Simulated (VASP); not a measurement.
Wanted: the native input for a VASP 6.6.1 run.

```yaml
Task: single point
Functional: PBE
Potentials_or_basis: VASP PAW PBE potentials, release 64 (In_d, Sb)
Cutoff: 500 eV
k_mesh: 3 × 3 × 3
Occupations: methfessel-paxton, width 0.02 eV
Spin: no spin polarisation
Dipole_correction: no
Further_INCAR_settings: ALGO = Normal; EDIFF = 1e-06; NBANDS = 22
```

The structure of InSb3 lies in POSCAR:

```
InSb3
1.0
    4.7886052655      0.0000000000      0.0000000000
    0.0000000000      4.7886052655      0.0000000000
    0.0000000000      0.0000000000      4.7886052655
In Sb
1 3
Direct
    0.0000000000      0.0000000000      0.0000000000
    0.0000000000      0.5000000000      0.5000000000
    0.5000000000      0.0000000000      0.5000000000
    0.5000000000      0.5000000000      0.0000000000
```

These files were run (other wordings do the same):

INCAR

```
PREC = Accurate ; ENCUT = 500
EDIFF = 1E-6 ; ISMEAR = 1
SIGMA = 0.02 ; LREAL = F
LASPH = T ; NELM = 120
ALGO = Normal ; ISIF = 2
LWAVE = F ; LCHARG = F
GGA = PE ; NBANDS = 22
GGA_COMPAT = F
```

KPOINTS

```
regular mesh
0
Gamma
  3 3 3
```

Potentials or basis: VASP PAW PBE potentials, release 64 (In_d, Sb).

The run is started by

```bash
$ cat potpaw_PBE.64/In_d/POTCAR potpaw_PBE.64/Sb/POTCAR > POTCAR
$ mpirun -np 1 vasp_std > vasp.out
```

Results of the run:

The pressure is -0.1 GPa. The band gap on the k mesh is zero (bands 14 and 15 overlap by 1.79 eV).

Caveat: the k points lie up to 0.44 Å⁻¹ apart, too coarse for converged energies and pressures of a metal; spin-orbit coupling is left out, which moves the levels of the heavy elements.

Run time: 7 s on 1 thread of Intel Xeon 8481C, with other jobs on the host, peak memory 0.2 GiB.
